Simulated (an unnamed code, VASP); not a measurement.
## SiRu in VASP and in the unnamed code

```
CELL_PARAMETERS angstrom
2.91612 0.00000 0.00000
0.00000 2.91612 0.00000
0.00000 0.00000 2.91612
ATOMIC_POSITIONS crystal
Si 0.50000 0.50000 0.50000
Ru 0.00000 0.00000 0.00000
```

Alike in both runs: task single point; functional LDA; k mesh 6 × 6 × 6; occupations gaussian, width 0.1 eV; no spin polarisation.

|  | VASP | unnamed code |
| --- | --- | --- |
| version | VASP 6.6.1 | unnamed code |
| potentials or method | VASP PAW LDA potentials, release 64 (Si, Ru_pv), cutoff 500 eV | scalar-relativistic, plane waves, PAW |
| valence electrons in the cell | 18 | 20 |

```tsv
	VASP	unnamed code	unnamed code less VASP
gap on the k mesh at the Fermi level (eV)	none	none	-
pressure (GPa)	-5.2	-5.9	-0.66
```

LDA's correlation is that of Perdew and Zunger in VASP and of Perdew and Wang (1992) in the unnamed code. A gap of «none» marks a metal or a gap that the smearing closes. VASP's potentials hold 18 valence electrons a cell and the unnamed code's 20, so a difference there can come from the potentials and not from the codes.

Cost of the runs:

|  | VASP | unnamed code |
| --- | --- | --- |
| wall time | not given | 0.5 s |
| run on | 1 core | 2 threads |
| processor | AMD EPYC 7R43 (Zen 3) | Intel Xeon at 2.3 GHz |
| launch command | `mpirun -np 1 vasp_std > vasp.out` | `dft run input.yaml --threads 2 --pin off --max-ram 6144MiB --backend cpu --events-out ev --progress --plain --runs-dir out` |

Each time is that of a single run on a shared host, so it is rough. A run may also have computed things that aren't shown. The unnamed code was a development build.
